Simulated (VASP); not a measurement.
# HfMg3 (P1) in VASP: single point with PBE

Aim: the single point of HfMg3 with PBE.

Program: VASP 6.6.1. These are calculated values, not measurements. Logs are shortened: lines on timing, memory, paths and dates and some standing lists are left out, and cuts for length are marked.

## Step 1: The cell of the first run

The typed cell holds 4 atoms: a = 5.480 Å, b = 5.480 Å, c = 5.480 Å, α = 132.05°, β = 132.05°, γ = 70.14°.

## Step 2: Single point, PBE

INCAR reads:

```
SYSTEM = HfMg3
PREC = Accurate
ENCUT = 600
EDIFF = 1E-6
ISMEAR = 1
SIGMA = 0.05
LREAL = .False.
LASPH = .True.
NELM = 120
ALGO = Normal
ISIF = 2
LWAVE = .False.
LCHARG = .False.
GGA = PE
NBANDS = 16
GGA_COMPAT = .False.
```

KPOINTS reads:

```
regular mesh
0
Gamma
  5 5 6
  0 0 0
```

POSCAR reads:

```
HfMg3
1.0
   -2.2263530000      2.2263530000      4.4846200000
    2.2263530000     -2.2263530000      4.4846200000
    2.2263530000      2.2263530000     -4.4846200000
Hf Mg
1 3
Direct
    0.0124840000      0.0102330000      0.0183790000
    0.7654620000      0.2514910000      0.5210720000
    0.2509510000      0.7651820000      0.5091930000
    0.4994420000      0.4903530000     -0.0078160000
```

Potentials or basis: VASP PAW PBE potentials, release 64 (Hf_pv, Mg).

Run with:

```sh
> cat potpaw_PBE.64/Hf_pv/POTCAR potpaw_PBE.64/Mg/POTCAR > POTCAR
> mpirun -np 1 vasp_std > vasp.out
```

OUTCAR:

```text
SYSTEM = HfMg3
   PREC = Accurate
   ENCUT = 600
   EDIFF = 1E-6
   ISMEAR = 1
   LREAL = .False.
   LASPH = .True.
   NELM = 120
   ISIF = 2
   GGA = PE

 ion  position               nearest neighbor table
   1  0.012  0.010  0.018-   4 3.07   2 3.11   3 3.11   4 3.13   2 3.16   3 3.16   4 3.17   2 3.17
                             3 3.18   3 3.19   2 3.20   4 3.23
   2  0.765  0.251  0.521-   3 3.06   1 3.11   3 3.11   4 3.11   4 3.12   1 3.16   1 3.17   3 3.19
                             4 3.19   1 3.20   4 3.22   3 3.24
   3  0.251  0.765  0.509-   2 3.06   4 3.07   1 3.11   2 3.11   1 3.16   1 3.18   4 3.18   2 3.19
                             1 3.19   4 3.19   4 3.20   2 3.24
   4  0.499  0.490  0.992-   1 3.07   3 3.07   2 3.11   2 3.12   1 3.13   1 3.17   3 3.18   2 3.19
                             3 3.19   3 3.20   2 3.22   1 3.23

  LATTYP: Found a body centered tetragonal cell.
 ALAT       =     4.4527060000
 C/A-ratio  =     2.0143346540

  Lattice vectors:

 A1 = (  -2.2263530000,   2.2263530000,   4.4846200000)
 A2 = (   2.2263530000,  -2.2263530000,   4.4846200000)
 A3 = (   2.2263530000,   2.2263530000,  -4.4846200000)

Analysis of symmetry for initial positions (statically):
=====================================================================
 Subroutine PRICEL returns:
 Original cell was already a primitive cell.

 Routine SETGRP: Setting up the symmetry group for a
 body centered tetragonal supercell.

 Subroutine GETGRP returns: Found  1 space group operations
 (whereof  1 operations were pure point group operations)
 out of a pool of 16 trial point group operations.

The static configuration has the point symmetry C_1 .

Analysis of symmetry for dynamics (positions and initial velocities):
=====================================================================
 Subroutine PRICEL returns:
 Original cell was already a primitive cell.

 Routine SETGRP: Setting up the symmetry group for a
 body centered tetragonal supercell.

 Subroutine GETGRP returns: Found  1 space group operations
 (whereof  1 operations were pure point group operations)
 out of a pool of 16 trial point group operations.

The dynamic configuration has the point symmetry C_1 .

 Subroutine INISYM returns: Found  1 space group operations
 (whereof  1 operations are pure point group operations),
 and found     1 'primitive' translations

[... 122 lines left out ...]
   EDIFFG = 0.1E-04   stopping-criterion for IOM
   NSW    =      0    number of steps for IOM
   IBRION =     -1    ionic relax: 0-MD 1-quasi-New 2-CG
   NFREE  =      0    steps in history (QN), initial steepest desc. (CG)
   ISIF   =      2    stress and relaxation
   ISYM   =      2    0-nonsym 1-usesym 2-fastsym
   POTIM  = 0.5000    time-step for ionic-motion
   TEBEG  =    0.0;   TEEND  =   0.0 temperature during run
   PSTRESS=    0.0 pullay stress
   NELECT =      16.0000    total number of electrons
   NUPDOWN=      -1.0000    fix difference up-down
   EMIN   =  10.00;   EMAX   =-10.00  energy-range for DOS
   EFERMI =   0.00;   METHOD = LEGACY
   ISMEAR =     1;   SIGMA  =   0.05  broadening in eV -4-tet -1-fermi 0-gaus
   EFERMI_NEDOS =   21; number of points for ismear=-14 and -15
   IALGO  =     38    algorithm
   IMIX   =      4    mixing-type and parameters
     AMIX     =   0.40;   BMIX     =  1.00
     AMIX_MAG =   1.60;   BMIX_MAG =  1.00
  volume/ion in A,a.u.               =      22.23       150.01
  Fermi-wavevector in a.u.,A,eV,Ry     =   0.924252  1.746582 11.622657  0.854241
  Thomas-Fermi vector in A             =   2.049977
   LORBIT       =      0    0 simple, 1 ext, 2 COOP (PROOUT), +10 PAW based schemes
   GGA     = PE    functional components
   LHFCALC =     F    Hartree Fock is set to
   AEXX    =    0.0000 exact exchange contribution
   IVDW    =     0    specifies the selected vdW correction
   LEPSILON=     F    determine dielectric tensor
   LRPA    =     F    only Hartree local field effects (RPA)
 non-spin polarized calculation
 Methfessel and Paxton  Order N= 1 SIGMA  =   0.05
  energy-cutoff  :      600.00
  volume of cell :       88.91
 maximum number of plane-waves:      3000
 NGX is ok and might be reduce to    48
   NGX = 21   NGY = 21   NGZ = 21

 number of electron      16.0000000 magnetization

 Free energy of the ion-electron system (eV)
  ---------------------------------------------------
  ext. energy  EPLUGINS =         0.00000000
  ---------------------------------------------------
  free energy    TOTEN  =       -13.43351266 eV

  energy without entropy =      -13.43288722  energy(sigma->0) =      -13.43330418

 E-fermi :   3.0801     XC(G=0):  -9.3131

 val. band max:        3.0744100791   @ k =  -0.4000   0.4000   0.1667
 cond. band min:       3.0814938094   @ k =  -0.2000   0.2000   0.3333
 fundamental gap:      0.0070837304
 Fermi energy:         3.0801290529

 k-point     1 :       0.0000    0.0000    0.0000
  band No.  band energies     occupation
      1     -28.1722      2.00000
      2     -28.0990      2.00000
      3     -28.0902      2.00000
      4      -3.8328      2.00000
      5       2.1419      2.00000
      6       2.2995      2.00000
[... 433 lines left out ...]
      3     -28.0927      2.00000
      4      -1.4686      2.00000
      5      -0.7251      2.00000
      6       1.0701      2.00000
[... 8 lines left out ...]
     15       8.7614      0.00000
     16       9.5875      0.00000

 [... further k-points ...]

------------------------ aborting loop because EDIFF is reached ----------------------------------------

  FORCE on cell =-STRESS in cart. coord.  units (eV):
  Direction    XX          YY          ZZ          XY          YZ          ZX
  --------------------------------------------------------------------------------------
  -------------------------------------------------------------------------------------
  Total        0.2838437      0.4082289     -0.7947843      0.1028940     -0.1625233     -0.0566102
  in kB        5.1146532      7.3559812    -14.3214226      1.8540740     -2.9285490     -1.0200747
  external PRESSURE =      -0.6169294 kB  Pullay stress =       0.0000000 kB

 VOLUME and BASIS-vectors are now :
 -----------------------------------------------------------------------------
  energy-cutoff  :      600.00
  volume of cell :       88.91
      direct lattice vectors                 reciprocal lattice vectors
    -2.226353000  2.226353000  4.484620000     0.000000000  0.224582535  0.111492167
     2.226353000 -2.226353000  4.484620000     0.224582535  0.000000000  0.111492167
     2.226353000  2.226353000 -4.484620000     0.224582535  0.224582535  0.000000000

 POSITION                                       TOTAL-FORCE (eV/Angst)
 -----------------------------------------------------------------------------------
      0.03591      0.04593      0.01945        -0.205191     -0.156179     -0.053497
      0.01581      2.30437      2.22384         0.019493     -0.207351      0.108790
      2.27850     -0.01122      2.27343        -0.138885      0.196134     -0.110564
      2.18872      2.22919     -0.01071         0.324584      0.167396      0.055270
 -----------------------------------------------------------------------------------
    total drift:                               -0.000001      0.000016     -0.000055

  FREE ENERGIE OF THE ION-ELECTRON SYSTEM (eV)
  ---------------------------------------------------
  free  energy   TOTEN  =       -13.4335126602 eV

  energy  without entropy=      -13.4328872244  energy(sigma->0) =      -13.43330418
```

Wall time 3.2 min (1 thread of Intel Xeon (Emerald Rapids), shared host); peak memory 0.41 GiB.

Results:

- Free energy: -13.4335 eV
- Pressure: -0.1 GPa
- Largest force: 0.369 eV/Å
- Band gap on the k mesh: zero (bands 8 and 9 overlap by 1.62 eV)

Forces in eV/Å, atoms in the order of the input:
```
Hf  -0.205 -0.156 -0.053
Mg   0.019 -0.207  0.109
Mg  -0.139  0.196 -0.111
Mg   0.325  0.167  0.055
```

Levels at points of the mesh, in eV from the Fermi level:
```
           k point  band 4  band 5  band 6  band 7  band 8  band 9  band 10  band 11  band 12  band 13
(0.00, 0.00, 0.00)   -6.91   -0.94   -0.78   -0.40   -0.38    0.39     1.15     2.57     2.60     2.79
(0.00, 0.00, 0.50)   -3.50   -2.71   -2.30   -1.46   -1.26   -0.90     0.03     1.46     2.25     4.00
```

Caveat: spin-orbit coupling is left out, which moves the levels of the heavy elements.
